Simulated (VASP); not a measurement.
Wanted: the native input for a VASP 6.6.1 run.

| Property | Result |
| --- | --- |
| Task | relaxation of cell and atoms |
| Functional | PBE |
| Potentials or basis | VASP PAW PBE potentials, release 64 (Ti_sv, Si, Mo_sv) |
| Cutoff | 500 eV |
| k mesh | 4 × 4 × 4 |
| Occupations | gaussian, width 0.2 eV |
| Spin | no spin polarisation |
| Dipole correction | no |
| Further INCAR settings | ALGO = Normal; EDIFF = 1e-07; IBRION = 2; EDIFFG = -0.08; NSW = 36; ISIF = 3 |

The structure of TiSi6Mo lies in POSCAR:

```
TiSi6Mo
1.0
    0.0000000000      3.9098376400      3.9098376400
    3.9098376400      0.0000000000      3.9098376400
    3.9098376400      3.9098376400      0.0000000000
Ti Si Mo
1 6 1
Direct
    0.0000000000      0.0000000000      0.0000000000
    0.5000000000      0.0000000000      0.0000000000
    0.0000000000      0.5000000000      0.5000000000
    0.0000000000      0.5000000000      0.0000000000
    0.5000000000      0.0000000000      0.5000000000
    0.0000000000      0.0000000000      0.5000000000
    0.5000000000      0.5000000000      0.0000000000
    0.5000000000      0.5000000000      0.5000000000
```

The cell was generated, and may not be a known phase.

The input as run:

INCAR

```
SYSTEM = TiSi6Mo
  ALGO = Normal
  EDIFF = 1E-7
  EDIFFG = -0.08
  ENCUT = 500
  GGA = PE
  GGA_COMPAT = .FALSE.
  IBRION = 2
  ISIF = 3
  ISMEAR = 0
  LASPH = .TRUE.
  LCHARG = .FALSE.
  LREAL = .FALSE.
  LWAVE = .FALSE.
  NELM = 120
  NELMIN = 4
  NSW = 36
  PREC = Accurate
  SIGMA = 0.2
```

KPOINTS

```
k-points
0
G
  4 4 4
  0 0 0
```

Potentials or basis: VASP PAW PBE potentials, release 64 (Ti_sv, Si, Mo_sv).

Command:

```console
$ cat potpaw_PBE.64/Ti_sv/POTCAR potpaw_PBE.64/Si/POTCAR potpaw_PBE.64/Mo_sv/POTCAR > POTCAR
$ mpirun -np 1 vasp_std > vasp.out
```

It gave:

The relaxed volume is 14.13 Å³/atom and the relaxed cell is a = 5.427 Å, b = 5.427 Å, c = 5.427 Å, α = 60.00°, β = 60.00°, γ = 60.00°. The space group after relaxing (to 0.1 Å) is Fm-3m (No. 225). The energy gained by relaxing is 18.1 meV/atom. The ionic steps are 3 and the pressure after relaxing is 0.0 GPa. The band gap on the k mesh is zero (bands 25 and 26 overlap by 0.86 eV).

Wall time 2.7 min on 1 thread of Intel Xeon 8481C, with other jobs on the host, peak memory 0.26 GiB.
